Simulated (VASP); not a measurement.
Here is a VASP 6.6.1 calculation.

File POSCAR:

```
TiTe2
1.0
    3.7673810846      0.0000000000      0.0000000000
   -1.8836905423      3.2626477250      0.0000000000
    0.0000000000      0.0000000000     31.5739865632
Ti Te
1 2
Direct
    0.3333333333      0.6666666667      0.2850447783
    0.6666666667      0.3333333333      0.3408505278
    0.6666666667      0.3333333333      0.2292390288
```

File INCAR.step1:

```
PREC     = Accurate       # precision mode
ENCUT    = 520            # plane-wave cutoff, eV
ISMEAR   = 0              # smearing method
SIGMA    = 0.01           # smearing width, eV
LREAL    = F              # projectors in reciprocal space
LASPH    = T              # aspherical terms in the spheres
NELM     = 60             # most SCF steps
LDIPOL   = T            
IDIPOL   = 3            
DIPOL    = 0.5 0.5 0.285
NBANDS   = 19             # bands
GGA      = PE             # functional
ALGO     = Normal         # electronic algorithm
EDIFF    = 1E-4           # SCF threshold, eV
LWAVE    = T              # write WAVECAR
LCHARG   = F              # write CHGCAR
```

Contents of INCAR.step2:

```
PREC     = Accurate       # precision mode
ENCUT    = 520            # plane-wave cutoff, eV
EDIFF    = 1E-6           # SCF threshold, eV
ISMEAR   = 0              # smearing method
SIGMA    = 0.01           # smearing width, eV
LREAL    = F              # projectors in reciprocal space
LASPH    = T              # aspherical terms in the spheres
NELM     = 60             # most SCF steps
ALGO     = Normal         # electronic algorithm
ISIF     = 2              # what is computed and relaxed
LWAVE    = F              # write WAVECAR
LCHARG   = F              # write CHGCAR
LDIPOL   = T            
IDIPOL   = 3            
DIPOL    = 0.5 0.5 0.285
METAGGA  = R2SCAN         # meta-GGA
LMIXTAU  = T            
NBANDS   = 19             # bands
ISTART   = 1
```

The input KPOINTS:

```
regular mesh
0
Gamma
  12 12 1
```

Potentials or basis: VASP PAW PBE potentials, release 64 (Ti_sv, Te).

The run is started by

```sh
$ cat potpaw_PBE.64/Ti_sv/POTCAR potpaw_PBE.64/Te/POTCAR > POTCAR
$ cp INCAR.step1 INCAR
$ mpirun -np 1 vasp_std > vasp.out
$ cp INCAR.step2 INCAR
$ mpirun -np 1 vasp_std > vasp.out
```

Task: Estimate the band gap on the k mesh.

Result: 0.56 eV (least direct gap 0.94 eV).

Task: Predict the largest force.

Result: 0.030 eV/Å.

Forces on the atoms (eV/Å):
```
Ti   0.000  0.000  0.000
Te   0.000  0.000  0.030
Te   0.000  0.000 -0.030
```

Caveat: the PAW data sets were made with another functional, which shifts forces and pressure a little; spin-orbit coupling is left out, which moves the levels of the heavy elements.

Run time: the r2SCAN single point behind this (3 atoms in its input) took 34 min of wall time on one MPI rank of Intel Xeon Platinum 8375C (Ice Lake). The host was shared with other jobs, which can slow a run.
